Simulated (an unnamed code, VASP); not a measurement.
## One calculation of Sn, two programs

Contents of INCAR:

```
SYSTEM = Sn
  ALGO = Normal
  DIPOL = 0.5 0.5 0.500
  EDIFF = 1E-7
  ENCUT = 520
  GGA = PE
  IDIPOL = 3
  ISIF = 2
  ISMEAR = 0
  LASPH = .TRUE.
  LCHARG = .FALSE.
  LDIPOL = .TRUE.
  LREAL = .FALSE.
  LWAVE = .FALSE.
  NBANDS = 73
  NELM = 80
  PREC = Accurate
  SIGMA = 0.1
```

KPOINTS

```
k-points
0
G
  8 8 1
  0 0 0
```

File POSCAR:

```
Sn
1.0
    4.7067117298      0.0000000000      0.0000000000
    0.0000000000      4.7067117298      0.0000000000
    0.0000000000      0.0000000000     28.3125911249
Sn
9
Direct
    0.0000000000      0.5000000000      0.2648998097
    0.0000000000      0.0000000000      0.3236748572
    0.5000000000      0.0000000000      0.3824499048
    0.5000000000      0.5000000000      0.4412249524
    0.0000000000      0.5000000000      0.5000000000
    0.0000000000      0.0000000000      0.5587750476
    0.5000000000      0.0000000000      0.6175500952
    0.5000000000      0.5000000000      0.6763251428
    0.0000000000      0.5000000000      0.7351001903
```

Input for the unnamed code:

```yaml
crystal:
  lattice:
    - [4.7067117298, 0.0, 0.0]
    - [0.0, 4.7067117298, 0.0]
    - [0.0, 0.0, 28.3125911249]
  atoms:
    - { symbol: Sn, position: [0.0, 0.5, 0.2648998097] }
    - { symbol: Sn, position: [0.0, 0.0, 0.3236748572] }
    - { symbol: Sn, position: [0.5, 0.0, 0.3824499048] }
    - { symbol: Sn, position: [0.5, 0.5, 0.4412249524] }
    - { symbol: Sn, position: [0.0, 0.5, 0.5] }
    - { symbol: Sn, position: [0.0, 0.0, 0.5587750476] }
    - { symbol: Sn, position: [0.5, 0.0, 0.6175500952] }
    - { symbol: Sn, position: [0.5, 0.5, 0.6763251428] }
    - { symbol: Sn, position: [0.0, 0.5, 0.7351001903] }
basis:
  ecutwfc: 420
kpoints:
  mp_grid: { grid: [8, 8, 1] }
hamiltonian:
  xc: pbe
scf:
  occupations: { method: gaussian, width: 0.1 }
output:
  forces: true
  stress: true
  eigenvalues: true
  write_density: true
  write_potential: true
  elf: true
  volumetric_format: npy
efield:
  axis: 3
  dipole_correction: true
  ramp_width: 0.04
```

Alike in both runs: task single point; functional PBE; k mesh 8 × 8 × 1; occupations gaussian, width 0.1 eV; no spin polarisation.

|  | VASP | unnamed code |
| --- | --- | --- |
| version | VASP 6.6.1 | unnamed code |
| potentials or method | VASP PAW PBE potentials, release 64 (Sn_d) | scalar-relativistic, plane waves, PAW |
| plane-wave cutoff (eV) | 520 | 420 |
| valence electrons in the cell | 126 | 126 |

|  | VASP | unnamed code | unnamed code less VASP |
| --- | --- | --- | --- |
| gap on the k mesh at the Fermi level (eV) | none | none | - |
| rms of the force components (eV/Å) | 0.050 | 0.049 | -0.0008 |

Atom by atom the forces differ by 0.001 eV/Å (rms over components). A gap of «none» marks a metal or a gap that the smearing closes. The unnamed code's warnings: xc potential rough in thin density.

Cost of the runs:

- unnamed code: 130 s of wall time on 1 thread of an Intel Xeon Platinum 8375C (Ice Lake), started by `dft run input.yaml --threads 1 --pin off --max-ram 2560MiB --backend cpu --events-out ev --progress --plain --runs-dir out`.

Each run was timed once on a shared host, so it is rough. A time includes anything else that the run computed. The unnamed code was a development build. These times show the scale of the cost.
